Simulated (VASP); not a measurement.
Input of a VASP 6.6.1 run:

Contents of INCAR:

```
ALGO     = Normal         # electronic algorithm
EDIFF    = 1E-6           # SCF threshold, eV
ENCUT    = 520            # plane-wave cutoff, eV
GGA      = PE             # functional
GGA_COMPAT= F            
ISIF     = 2              # what is computed and relaxed
ISMEAR   = -1             # smearing method
LASPH    = T              # aspherical terms in the spheres
LCHARG   = T              # write CHGCAR
LELF     = T              # ELF
LREAL    = F              # projectors in reciprocal space
LVHAR    = T            
LWAVE    = F              # write WAVECAR
NBANDS   = 70             # bands
NELM     = 120            # most SCF steps
NELMDL   = -8           
PREC     = Accurate       # precision mode
SIGMA    = 0.02           # smearing width, eV
```

File KPOINTS:

```
k-points
0
Gamma
  2 2 1
```

The input POSCAR:

```
Si20H8CO
1.0
    7.6791800000      0.0000000000      0.0000000000
    0.0000000000      7.6791800000      0.0000000000
    0.0000000000      0.0000000000     17.2555000000
H Si C O
8 20 1 1
Direct
    0.4093920184      0.0000000000      0.0579525369
    0.0906079816      0.0000000000      0.0579525369
    0.9093920184      0.0000000000      0.0579525369
    0.5906079816      0.0000000000      0.0579525369
    0.4093920184      0.5000000000      0.0579525369
    0.0906079816      0.5000000000      0.0579525369
    0.9093920184      0.5000000000      0.0579525369
    0.5906079816      0.5000000000      0.0579525369
    0.2500000000      0.0000000000      0.1081104575
    0.7500000000      0.0000000000      0.1081104575
    0.2500000000      0.5000000000      0.1081104575
    0.7500000000      0.5000000000      0.1081104575
    0.2484593407      0.2467206134      0.1848545681
    0.7595282309      0.2481100847      0.1841419258
    0.2676047443      0.7456132035      0.1869747037
    0.7739677934      0.7459575111      0.1896754078
    0.0036912795      0.2298297474      0.2702024862
    0.5038493693      0.2292695314      0.2559735736
    0.0320596730      0.7184669457      0.2729162296
    0.5202660961      0.7390110663      0.2654332242
    0.0785349477     -0.0317145841      0.3496117760
    0.5259226897     -0.0077724445      0.3411878531
    0.0780334619      0.4647498821      0.3559596071
    0.5505119036      0.4730320164      0.3319216482
    0.3052935339      0.0202870619      0.4403340384
    0.8084811139      0.0693937374      0.3761968068
    0.2638521300      0.3305651124      0.4559968706
    0.8023412656      0.3679636367      0.3945131118
    0.4892640881      0.3935373308      0.4336295094
    0.6361689660      0.3544986574      0.4717322013
```

Potentials or basis: VASP PAW PBE potentials, release 64 (H, Si, C, O).

Run with:

```bash
$ cat potpaw_PBE.64/H/POTCAR potpaw_PBE.64/Si/POTCAR potpaw_PBE.64/C/POTCAR potpaw_PBE.64/O/POTCAR > POTCAR
$ mpirun -np 1 vasp_std > vasp.out
```

Estimate the largest force.

0.752 eV/Å.

What does it give for the band gap on the k mesh?

0.62 eV.

Forces on the atoms (eV/Å):
```
H   -0.595  0.011 -0.042
H    0.587 -0.183 -0.002
H   -0.649 -0.084 -0.135
H    0.532 -0.145  0.096
H   -0.606 -0.179 -0.081
H    0.590  0.086  0.032
H   -0.664 -0.023 -0.128
H    0.519  0.079  0.100
Si  -0.027 -0.326 -0.026
Si   0.659 -0.346  0.113
Si   0.117 -0.086 -0.076
Si   0.561  0.090  0.065
Si  -0.024 -0.001  0.000
Si  -0.040 -0.005  0.000
Si  -0.038 -0.003 -0.005
Si  -0.045  0.002 -0.002
Si  -0.009  0.071 -0.042
Si  -0.005  0.068  0.006
Si  -0.035  0.057  0.005
Si  -0.032  0.059 -0.006
Si  -0.092  0.062  0.012
Si  -0.119  0.039  0.045
Si  -0.122  0.048 -0.003
Si  -0.061  0.079  0.054
Si  -0.096  0.026  0.003
Si  -0.086  0.071  0.009
Si   0.013  0.027 -0.105
Si  -0.096  0.080  0.060
C   -0.254  0.246 -0.056
O    0.119  0.180  0.112
```

Caveat: there is no dipole correction, which matters where the two faces differ.

The PBE single point behind this (30 atoms in its input) took 13 min of wall time on one MPI rank of virtual AMD Turin. The host was shared, so the time is rough.
